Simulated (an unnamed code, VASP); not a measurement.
Two plane-wave programs on AlIn2As2P

```
Al In P As
1.0
     4.51916    0.00000    0.00000
     0.00000    4.51916    0.00000
     0.00000    0.00000    5.80116
Al In P As
1 2 1 2
Direct
  0.00000 0.00000 0.50000
  0.50000 0.50000 0.27880
  0.50000 0.50000 0.72120
  0.00000 0.00000 0.00000
  0.00000 0.50000 0.00000
  0.50000 0.00000 0.00000
```

Change from the starting cell: species swapped into the PrSi2Mo2C type (P4/mmm, No. 123).

Alike in both runs: task relaxation of cell and atoms; functional PBE; k mesh 4 × 4 × 4; occupations gaussian, width 0.1 eV; no spin polarisation.

|  | VASP | unnamed code |
| --- | --- | --- |
| version | VASP 6.6.1 | unnamed code |
| potentials or method | VASP PAW PBE potentials, release 64 (Al, In_d, P, As), cutoff 600 eV | scalar-relativistic, plane waves, PAW |
| valence electrons in the cell | 44 | 64 |

The unnamed code gave:

| Quantity | Value |
| --- | --- |
| gap on the k mesh at the Fermi level, each at its own relaxed structure (eV) | none |
| relaxed volume (Å³/atom) | 24.43 |
| relaxed cell length with the largest relative difference (Å) | 5.545 |

Task: Which values does VASP return?

Result: gap on the k mesh at the Fermi level, each at its own relaxed structure (eV): none; relaxed volume (Å³/atom): 24.46; relaxed cell length with the largest relative difference (Å): 5.537.

A gap of «none» marks a metal or a gap that the smearing closes. VASP's potentials hold 44 valence electrons a cell and the unnamed code's 64, so a difference there can come from the potentials and not from the codes.

Noted on VASP's run: the volume moved by over 15 %.

Cost of the runs:

|  | VASP | unnamed code |
| --- | --- | --- |
| wall time | not given | 103 s |
| run on | 1 core | 1 thread |
| processor | Intel Xeon Platinum 8259CL (Skylake/Cascade Lake) | Intel Xeon Platinum 8259CL (Skylake/Cascade Lake) |
| launch command | `mpirun -np 1 vasp_std > vasp.out` | `dft run input.yaml --threads 1 --pin off --max-ram 2560MiB --backend cpu --events-out ev --progress --plain --runs-dir out` |

Each run was timed once on a shared host, so it is rough. The unnamed code's time covers its whole relaxation, of 14 steps. The unnamed code was a development build. These times show the scale of the cost.
